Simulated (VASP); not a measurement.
Input of a VASP 6.6.1 run:

Contents of INCAR:

```
PREC = Accurate
ENCUT = 520
EDIFF = 1E-6
ISMEAR = 0
SIGMA = 0.05
LREAL = F
LASPH = T
NELM = 60
ALGO = Normal
ISIF = 2
LWAVE = F
LCHARG = F
GGA = PE
NBANDS = 41
```

Contents of KPOINTS:

```
regular mesh
0
Gamma
  2 4 4
```

Contents of POSCAR:

```
CaB6
1.0
    8.2940071454      0.0000000000      0.0000000000
    0.0000000000      4.1470035727      0.0000000000
    0.0000000000      0.0000000000      4.1470035727
Ca B
2 12
Direct
    0.0163765231     -0.0002797200      0.0195517073
    0.5132045253      0.0214771939      0.0270973965
    0.0953326885      0.5127422638      0.4809323081
    0.4025845338      0.5071452105      0.4660946069
    0.2460534413      0.4862395136      0.1705937763
    0.2478854869      0.4853014869      0.7742870108
    0.2453067576      0.2043084808      0.4647678658
    0.2505020750      0.7998760893      0.4703000530
    0.5998050053      0.5142689083      0.4839484618
    0.8971609102      0.5330217255      0.4845587820
    0.7552445869      0.5180258378      0.1741920371
    0.7507227678      0.5201813700      0.7657278187
    0.7533837252      0.2245083670      0.4723449029
    0.7512190297      0.8179267128      0.4808148739
```

Potentials or basis: VASP PAW PBE potentials, release 64 (Ca_sv, B).

The run is started by

```bash
$ cat potpaw_PBE.64/Ca_sv/POTCAR potpaw_PBE.64/B/POTCAR > POTCAR
$ mpirun -np 1 vasp_std > vasp.out
```

(1) What does it give for the band gap on the k mesh?

(2) Estimate the pressure.

(3) What does it give for the largest force?

## Answers

(1) 0.03 eV.

(2) 0.9 GPa.

(3) 1.781 eV/Å.

Caveat: the atoms stand as in a frame of molecular dynamics; forces of over 1 eV/Å act on the atoms, so gaps and moduli don't describe the material at rest.

Run time: the PBE single point behind this (14 atoms in its input) took 2 min (wall time) on one MPI rank of Intel Xeon 8481C. The host was shared with other jobs.
